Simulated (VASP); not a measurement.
# CoPdO2 (R-3m) in VASP: settings compared

The runs below take CoPdO2 through single point, with PBE+D3(BJ)+U, revPBE+D3(BJ)+U, BLYP+D3(BJ)+U.

All numbers are computed with VASP 6.6.1; they aren't measurements. Logs are shortened: lines on timing, memory, paths and dates and some standing lists are left out, and cuts for length are marked.

### 1 The cell of the first run

Symmetry: R-3m, No. 166, trigonal system. Conventional cell: a = 2.847 Å, b = 2.847 Å, c = 17.787 Å, α = 90.00°, β = 90.00°, γ = 120.00°. Within 2.5 Å of Co (site symmetry -3m) lie 6 O at 1.91 Å. Within 2.6 Å of Pd (site symmetry -3m) lie 2 O at 1.99 Å. O (site symmetry 3m) has 3 Co at 1.91 Å and 1 Pd at 1.99 Å and 3 O at 2.54 Å within 2.6 Å.

### 2 Single point, PBE+D3(BJ)+U, collinear spin, zero start (10.40 Å³/atom)

The input, INCAR:

```
SYSTEM = CoPdO2
ALGO = Normal ; EDIFF = 1E-6
ENCUT = 700 ; GGA = PE
GGA_COMPAT = .False. ; ISIF = 2
ISMEAR = 0 ; ISPIN = 2
IVDW = 12 ; LASPH = .True.
LCHARG = .False. ; LDAU = .True.
LDAUJ = 0 0 0 ; LDAUL = 2 -1 -1
LDAUPRINT = 1 ; LDAUTYPE = 2
LDAUU = 3.3 0 0 ; LMAXMIX = 4
LORBIT = 11 ; LREAL = .False.
LWAVE = .False. ; MAGMOM = 0 0 0 0
NBANDS = 36 ; NELM = 200
PREC = Accurate ; SIGMA = 0.05
```

The input, KPOINTS:

```
k-points
0
Gamma
  10 10 10
  0 0 0
```

The input, POSCAR:

```
CoPdO2
1.0
    1.4232671507      0.8217236726      5.9290405382
   -1.4232671507      0.8217236726      5.9290405382
    0.0000000000     -1.6434473451      5.9290405383
Co Pd O
1 1 2
Direct
    0.5000000000      0.5000000000      0.5000000000
    0.0000000000      0.0000000000      0.0000000000
    0.1121111742      0.1121111742      0.1121111742
    0.8878888258      0.8878888258      0.8878888258
```

Potentials or basis: VASP PAW PBE potentials, release 64 (Co_sv, Pd_sv_GW, O).

Launch:

```sh
$ cat potpaw_PBE.64/Co_sv/POTCAR potpaw_PBE.64/Pd_sv_GW/POTCAR potpaw_PBE.64/O/POTCAR > POTCAR
$ mpirun -np 1 vasp_std > vasp.out
```

OUTCAR:

```text
SYSTEM = CoPdO2
   EDIFF = 1E-6
   ENCUT = 700
   GGA = PE
   ISIF = 2
   ISMEAR = 0
   ISPIN = 2
   IVDW = 12
   LASPH = .True.
   LORBIT = 11
   LREAL = .False.
   NELM = 200
   PREC = Accurate
 IVDW          = 12

 ion  position               nearest neighbor table
   1  0.500  0.500  0.500-   3 1.91   4 1.91   3 1.91   3 1.91   4 1.91   4 1.91
   2  0.000  0.000  0.000-   3 1.99   4 1.99
   3  0.112  0.112  0.112-   1 1.91   1 1.91   1 1.91   2 1.99
   4  0.888  0.888  0.888-   1 1.91   1 1.91   1 1.91   2 1.99

  LATTYP: Found a trigonal (rhomboedric) cell.
 ALAT       =     6.1525962715
 COS(alpha) =     0.8929748090

  Lattice vectors:

 A1 = (   1.4232671507,   0.8217236726,   5.9290405382)
 A2 = (  -1.4232671507,   0.8217236726,   5.9290405382)
 A3 = (   0.0000000000,  -1.6434473451,   5.9290405383)

Analysis of symmetry for initial positions (statically):
=====================================================================
 Subroutine PRICEL returns:
 Original cell was already a primitive cell.

 Routine SETGRP: Setting up the symmetry group for a
 trigonal (rhombohedral) supercell.

 Subroutine GETGRP returns: Found 12 space group operations
 (whereof 12 operations were pure point group operations)
 out of a pool of 12 trial point group operations.

The static configuration has the point symmetry D_3d.

Analysis of symmetry for dynamics (positions and initial velocities):
=====================================================================
 Subroutine PRICEL returns:
 Original cell was already a primitive cell.

 Routine SETGRP: Setting up the symmetry group for a
 trigonal (rhombohedral) supercell.

 Subroutine GETGRP returns: Found 12 space group operations
 (whereof 12 operations were pure point group operations)
 out of a pool of 12 trial point group operations.

The dynamic configuration has the point symmetry D_3d.

Analysis of structural, dynamic, and magnetic symmetry:
=====================================================================
 Subroutine PRICEL returns:
 Original cell was already a primitive cell.

 Routine SETGRP: Setting up the symmetry group for a
 trigonal (rhombohedral) supercell.

 Subroutine GETGRP returns: Found 12 space group operations
 (whereof 12 operations were pure point group operations)
 out of a pool of 12 trial point group operations.

The overall configuration has the point symmetry D_3d.

 Subroutine INISYM returns: Found 12 space group operations
 (whereof 12 operations are pure point group operations),
 and found     1 'primitive' translations

----------------------------------------------------------------------------------------

                                     Primitive cell

  volume of cell :      41.6052

  direct lattice vectors                    reciprocal lattice vectors
     1.423267151  0.821723673  5.929040538     0.351304391  0.202825685  0.056220451
    -1.423267151  0.821723673  5.929040538    -0.351304391  0.202825685  0.056220451
     0.000000000 -1.643447345  5.929040538     0.000000000 -0.405651370  0.056220451

  length of vectors
     6.152596271  6.152596271  6.152596272     0.409528720  0.409528720  0.409528720

  position of ions in fractional coordinates (direct lattice)
     0.500000000  0.500000000  0.500000000
     0.000000000  0.000000000  0.000000000
     0.112111174  0.112111174  0.112111174
     0.887888826  0.887888826  0.887888826

  ion indices of the primitive-cell ions
   primitive index   ion index
                 1           1
                 2           2
                 3           3
                 4           4

----------------------------------------------------------------------------------------

 KPOINTS: k-points

Automatic generation of k-mesh.
 Grid dimensions read from file:
 generate k-points for:   10   10   10

 Generating k-lattice:

  Cartesian coordinates                     Fractional coordinates (reciprocal lattice)
     0.035130439  0.020282568  0.005622045     0.100000000  0.000000000  0.000000000
    -0.035130439  0.020282568  0.005622045     0.000000000  0.100000000  0.000000000
     0.000000000 -0.040565137  0.005622045     0.000000000  0.000000000  0.100000000

  Length of vectors
[... 38 lines left out ...]
   number of dos      NEDOS =    301   number of ions     NIONS =      4
   total plane-waves  NPLWV = 157464
   dimension x,y,z NGX =    54 NGY =   54 NGZ =   54
   dimension x,y,z NGXF=   108 NGYF=  108 NGZF=  108
   ions per type =               1   1   2
   NGX,Y,Z   is equivalent  to a cutoff of  14.59, 14.59, 14.59 a.u.
   NGXF,Y,Z  is equivalent  to a cutoff of  29.18, 29.18, 29.18 a.u.
 SYSTEM =  CoPdO2
   PREC   = accura    normal or accurate (medium, high low for compatibility)
   ISTART =      0    job   : 0-new  1-cont  2-samecut
   ICHARG =      2    charge: 1-file 2-atom 10-const
   ISPIN  =      2    spin polarized calculation?
   LNONCOLLINEAR =      F non collinear calculations
   LSORBIT =      F    spin-orbit coupling
   LASPH  =      T    aspherical Exc in radial PAW
   ENCUT  =  700.0 eV  51.45 Ry    7.17 a.u.  13.27 13.27 13.27*2*pi/ulx,y,z
   NELM   =    200;   NELMIN=  2; NELMDL= -5     # of ELM steps
   EDIFF  = 0.1E-05   stopping-criterion for ELM
   LREAL  =      F    real-space projection
   EDIFFG = 0.1E-04   stopping-criterion for IOM
   NSW    =      0    number of steps for IOM
   IBRION =     -1    ionic relax: 0-MD 1-quasi-New 2-CG
   NFREE  =      0    steps in history (QN), initial steepest desc. (CG)
   ISIF   =      2    stress and relaxation
   ISYM   =      2    0-nonsym 1-usesym 2-fastsym
   POTIM  = 0.5000    time-step for ionic-motion
   TEBEG  =    0.0;   TEEND  =   0.0 temperature during run
   PSTRESS=    0.0 pullay stress
   NELECT =      47.0000    total number of electrons
   NUPDOWN=      -1.0000    fix difference up-down
   EMIN   =  10.00;   EMAX   =-10.00  energy-range for DOS
   EFERMI =   0.00;   METHOD = LEGACY
   ISMEAR =     0;   SIGMA  =   0.05  broadening in eV -4-tet -1-fermi 0-gaus
   EFERMI_NEDOS =   21; number of points for ismear=-14 and -15
   IALGO  =     38    algorithm
   IMIX   =      4    mixing-type and parameters
     AMIX     =   0.40;   BMIX     =  1.00
     AMIX_MAG =   1.60;   BMIX_MAG =  1.00
  volume/ion in A,a.u.               =      10.40        70.19
  Fermi-wavevector in a.u.,A,eV,Ry     =   1.705002  3.221986 39.552556  2.907031
  Thomas-Fermi vector in A             =   2.784302
   LORBIT       =     11    0 simple, 1 ext, 2 COOP (PROOUT), +10 PAW based schemes
 LDA+U is selected, type is set to LDAUTYPE =  2
   angular momentum for each species LDAUL =     2   -1   -1
   U (eV)           for each species LDAUU =   3.3  0.0  0.0
   J (eV)           for each species LDAUJ =   0.0  0.0  0.0
   GGA     = PE    functional components
   LHFCALC =     F    Hartree Fock is set to
   AEXX    =    0.0000 exact exchange contribution
   IVDW    =    12    specifies the selected vdW correction
   LEPSILON=     F    determine dielectric tensor
   LRPA    =     F    only Hartree local field effects (RPA)
 spin polarized calculation
 Gauss-broadening in eV      SIGMA  =   0.05
  energy-cutoff  :      700.00
  volume of cell :       41.61
 maximum number of plane-waves:      1769
 NGX is ok and might be reduce to    54

 number of electron      46.9999984 magnetization      -0.0000257

atom =   1  type =  1  l = 2

 onsite density matrix

spin component  1

  0.7064 -0.0000 -0.0000  0.2869 -0.0000
 -0.0000  0.5136 -0.0000 -0.0000  0.2869
 -0.0000 -0.0000  0.9172 -0.0000 -0.0000
  0.2869 -0.0000 -0.0000  0.5136  0.0000
 -0.0000  0.2869 -0.0000  0.0000  0.7064

spin component  2

  0.7064 -0.0000 -0.0000  0.2869 -0.0000
 -0.0000  0.5136 -0.0000 -0.0000  0.2869
 -0.0000 -0.0000  0.9172 -0.0000 -0.0000
  0.2869 -0.0000 -0.0000  0.5136  0.0000
 -0.0000  0.2869 -0.0000  0.0000  0.7064

 occupancies and eigenvectors

  o =  0.3073  v =  0.0000  0.0000  0.0000  0.0000  0.0000  0.0000 -0.8119  0.0000  0.0000  0.5838      0.0000  0.0000  0.0000  0.0000  0.0000  0.0000  0.0000  0.0000  0.0000  0.0000
  o =  0.3073  v =  0.0000  0.0000  0.0000  0.0000  0.0000  0.5838  0.0000  0.0000 -0.8119  0.0000      0.0000  0.0000  0.0000  0.0000  0.0000  0.0000  0.0000  0.0000  0.0000  0.0000
  o =  0.3073  v =  0.0000 -0.8119  0.0000  0.0000  0.5838  0.0000  0.0000  0.0000  0.0000  0.0000      0.0000  0.0000  0.0000  0.0000  0.0000  0.0000  0.0000  0.0000  0.0000  0.0000
  o =  0.3073  v =  0.5838  0.0000  0.0000 -0.8119  0.0000  0.0000  0.0000  0.0000  0.0000  0.0000      0.0000  0.0000  0.0000  0.0000  0.0000  0.0000  0.0000  0.0000  0.0000  0.0000
  o =  0.9128  v =  0.0000  0.0000  0.0000  0.0000  0.0000 -0.8119  0.0000  0.0000 -0.5838  0.0000      0.0000  0.0000  0.0000  0.0000  0.0000  0.0000  0.0000  0.0000  0.0000  0.0000
  o =  0.9128  v =  0.0000  0.0000  0.0000  0.0000  0.0000  0.0000 -0.5838 -0.0000  0.0000 -0.8119      0.0000  0.0000  0.0000  0.0000  0.0000  0.0000  0.0000  0.0000  0.0000  0.0000
  o =  0.9128  v = -0.8119  0.0000  0.0000 -0.5838  0.0000  0.0000  0.0000  0.0000  0.0000  0.0000      0.0000  0.0000  0.0000  0.0000  0.0000  0.0000  0.0000  0.0000  0.0000  0.0000
  o =  0.9128  v =  0.0000 -0.5838 -0.0000  0.0000 -0.8119  0.0000  0.0000  0.0000  0.0000  0.0000      0.0000  0.0000  0.0000  0.0000  0.0000  0.0000  0.0000  0.0000  0.0000  0.0000
  o =  0.9172  v =  0.0000  0.0000  0.0000  0.0000  0.0000  0.0000  0.0000 -1.0000  0.0000  0.0000      0.0000  0.0000  0.0000  0.0000  0.0000  0.0000  0.0000  0.0000  0.0000  0.0000
  o =  0.9172  v =  0.0000  0.0000 -1.0000  0.0000  0.0000  0.0000  0.0000  0.0000  0.0000  0.0000      0.0000  0.0000  0.0000  0.0000  0.0000  0.0000  0.0000  0.0000  0.0000  0.0000

 number of electron      46.9999984 magnetization       0.0000016

 Free energy of the ion-electron system (eV)
  ---------------------------------------------------
  ext. energy  EPLUGINS =         0.00000000
  ---------------------------------------------------
  free energy    TOTEN  =       -21.89465199 eV

  energy without entropy =      -21.89148350  energy(sigma->0) =      -21.89306774

 E-fermi :   7.6569     XC(G=0): -12.6374

 val. band max:        7.6561636490   @ k =  -0.4000   0.3000   0.2000
 cond. band min:       7.6576702803   @ k =  -0.3000   0.1000   0.1000
 fundamental gap:      0.0015066314
 Fermi energy:         7.6568643222

 spin component 1

 k-point     1 :       0.0000    0.0000    0.0000
  band No.  band energies     occupation
      1     -87.7992      1.00000
      2     -76.8228      1.00000
      3     -51.0824      1.00000
      4     -51.0824      1.00000
      5     -51.0174      1.00000
      6     -42.9238      1.00000
[... 1817 lines left out ...]
     34      23.9572      0.00000
     35      25.6315      0.00000

 [... further k-points ...]

 [bands above 35 left out]

------------------------ aborting loop because EDIFF is reached ----------------------------------------

 Edisp (eV)   -1.14229

 E8    (eV) :    -0.4489

  FORCE on cell =-STRESS in cart. coord.  units (eV):
  Direction    XX          YY          ZZ          XY          YZ          ZX
  --------------------------------------------------------------------------------------
  -------------------------------------------------------------------------------------
  Total      -0.48842    -0.48842    -0.26957     0.00000     0.00000     0.00000
  in kB     -18.80844   -18.80844   -10.38071     0.00000     0.00000     0.00000
  external pressure =      -16.00 kB  Pullay stress =        0.00 kB

 VOLUME and BASIS-vectors are now :
 -----------------------------------------------------------------------------
  energy-cutoff  :      700.00
  volume of cell :       41.61
      direct lattice vectors                 reciprocal lattice vectors
     1.423267151  0.821723673  5.929040538     0.351304391  0.202825685  0.056220451
    -1.423267151  0.821723673  5.929040538    -0.351304391  0.202825685  0.056220451
     0.000000000 -1.643447345  5.929040538     0.000000000 -0.405651370  0.056220451

 POSITION                                       TOTAL-FORCE (eV/Angst)
 -----------------------------------------------------------------------------------
      0.00000      0.00000      8.89356         0.000000     -0.000000      0.000000
      0.00000      0.00000      0.00000         0.000000     -0.000000     -0.000000
      0.00000      0.00000      1.99414         0.000000      0.000000      0.085220
      0.00000      0.00000     15.79299         0.000000     -0.000000     -0.085220
 -----------------------------------------------------------------------------------
    total drift:                                0.000000      0.000000     -0.000000

  FREE ENERGIE OF THE ION-ELECTRON SYSTEM (eV)
  ---------------------------------------------------
  free  energy   TOTEN  =       -23.0369435119 eV

  energy  without entropy=      -23.0337750174  energy(sigma->0) =      -23.03535926

 total charge

# of ion       s       p       d       f       tot
--------------------------------------------------
    1        2.205   6.139   6.684   0.000  15.028
    2        2.153   6.083   7.379   0.021  15.637
    3        1.551   3.470   0.000   0.000   5.021
    4        1.551   3.470   0.000   0.000   5.021
--------------------------------------------------
tot          7.461  19.162  14.063   0.021  40.706

 magnetization (x)

# of ion       s       p       d       f       tot
--------------------------------------------------
    1       -0.000  -0.000   0.000   0.000  -0.000
    2        0.000   0.000   0.000   0.000   0.000
    3        0.000   0.000   0.000   0.000   0.000
    4        0.000   0.000   0.000   0.000   0.000
--------------------------------------------------
tot          0.000   0.000   0.000   0.000   0.000
```

Run time: 45 min. Hardware: 1 thread of Intel Xeon Platinum 8559C (Emerald Rapids), shared host; peak memory 0.84 GiB.

Results:

- Free energy: -23.0369 eV
- Pressure: -1.6 GPa
- Largest force: 0.085 eV/Å
- Net moment: 0.00 μB per cell
- Valence electrons inside the program's atomic spheres: Co 15.03; Pd 15.64; O 5.02
- Dispersion energy per atom: -0.286 eV

Forces in eV/Å, atoms in the order of the input:
```
Co   0.000  0.000  0.000
Pd   0.000  0.000  0.000
O    0.000  0.000  0.085
O    0.000  0.000 -0.085
```

Stress tensor (GPa, compression positive):
```
-1.88  0.00  0.00
 0.00 -1.88  0.00
 0.00  0.00 -1.04
```

Eigenvalues of the final occupation matrices:
```tsv
site	spin	trace	eigenvalues
site 1 d	1	3.36	0.31 0.31 0.91 0.91 0.92
site 1 d	2	3.36	0.31 0.31 0.91 0.91 0.92
```

Caveat: three body term missing; no moment was typed at the start, so none could form.

### 3 Single point, revPBE+D3(BJ)+U, collinear spin, zero start (10.75 Å³/atom)

This run uses another cell than the first one, of 10.75 Å³/atom.

The input, INCAR:

```
PREC     = Accurate       # precision mode
ENCUT    = 700            # plane-wave cutoff, eV
EDIFF    = 1E-6           # SCF threshold, eV
ISMEAR   = 0              # smearing method
SIGMA    = 0.05           # smearing width, eV
LREAL    = F              # projectors in reciprocal space
LASPH    = T              # aspherical terms in the spheres
NELM     = 200            # most SCF steps
ALGO     = Normal         # electronic algorithm
ISIF     = 2              # what is computed and relaxed
LWAVE    = F              # write WAVECAR
LCHARG   = F              # write CHGCAR
ISPIN    = 2              # spin polarisation
MAGMOM   = 0 0 0 0        # initial moments
LORBIT   = 11             # projections on sites
LMAXMIX  = 4              # l up to which the mixer works
LDAU     = T              # DFT+U
LDAUTYPE = 2            
LDAUL    = 2 -1 -1        # shell
LDAUU    = 3.3 0 0        # U, eV
LDAUJ    = 0 0 0        
LDAUPRINT= 1            
GGA      = RE             # functional
IVDW     = 12             # dispersion correction
NBANDS   = 36             # bands
GGA_COMPAT= F
```

The input, KPOINTS:

```
Automatic mesh
0
Gamma
  10 10 10
```

The input, POSCAR:

```
CoPdO2
1.0
    1.4409070099      0.8319080503      5.9761470332
   -1.4409070099      0.8319080503      5.9761470332
    0.0000000000     -1.6638160999      5.9761470333
Co Pd O
1 1 2
Direct
    0.5000000000      0.5000000000      0.5000000000
    0.0000000000      0.0000000000      0.0000000000
    0.1123213590      0.1123213590      0.1123213590
    0.8876786410      0.8876786410      0.8876786410
```

Potentials or basis: VASP PAW PBE potentials, release 64 (Co_sv, Pd_sv_GW, O).

Launch:

```sh
$ cat potpaw_PBE.64/Co_sv/POTCAR potpaw_PBE.64/Pd_sv_GW/POTCAR potpaw_PBE.64/O/POTCAR > POTCAR
$ mpirun -np 1 vasp_std > vasp.out
```

Wall time 33 min (1 thread of Intel Xeon 6975P-C (Granite Rapids), shared host); peak memory 0.84 GiB.

It converged, with:

* Free energy: -22.3840 eV
* Pressure: -7.9 GPa
* Largest force: 0.073 eV/Å
* Net moment: 0.00 μB per cell
* Valence electrons inside the program's atomic spheres: Co 14.99; Pd 15.63; O 5.01
* Dispersion energy per atom: -0.543 eV

Forces on the atoms (eV/Å):
```
Co   0.000  0.000  0.000
Pd   0.000  0.000  0.000
O    0.000  0.000  0.073
O    0.000  0.000 -0.073
```

Stress tensor (GPa, compression positive):
```
-8.14  0.00  0.00
 0.00 -8.14  0.00
 0.00  0.00 -7.32
```

Levels at points of the mesh, in eV from the Fermi level:
Spin up:
```tsv
k point	band 21	band 22	band 23	band 24	band 25	band 26	band 27	band 28
(0.00, 0.00, 0.00)	-2.37	-1.99	-1.39	-1.39	2.39	2.39	2.90	6.55
(0.50, 0.00, 0.00)	-1.86	-1.22	-0.37	0.84	1.71	2.07	3.59	8.19
(0.50, 0.50, 0.00)	-1.69	-1.62	-0.37	0.38	2.23	2.34	3.62	8.90
(0.50, 0.50, 0.50)	-2.40	-1.51	-0.67	-0.67	2.14	2.14	4.19	5.32
```
Spin down:
```tsv
k point	band 21	band 22	band 23	band 24	band 25	band 26	band 27	band 28
(0.00, 0.00, 0.00)	-2.37	-1.99	-1.39	-1.39	2.39	2.39	2.90	6.55
(0.50, 0.00, 0.00)	-1.86	-1.22	-0.37	0.84	1.71	2.07	3.59	8.19
(0.50, 0.50, 0.00)	-1.69	-1.62	-0.37	0.38	2.23	2.34	3.62	8.90
(0.50, 0.50, 0.50)	-2.40	-1.51	-0.67	-0.67	2.14	2.14	4.19	5.32
```

Eigenvalues of the final occupation matrices:
```tsv
site	spin	trace	eigenvalues
site 1 d	1	3.35	0.30 0.30 0.91 0.91 0.92
site 1 d	2	3.35	0.30 0.30 0.91 0.91 0.92
```

Caveat: the cell stands under tension; no moment was typed at the start, so none could form; the PAW data sets were made with another functional, which shifts forces and pressure a little.

(Part 1 of 2 ends here.)
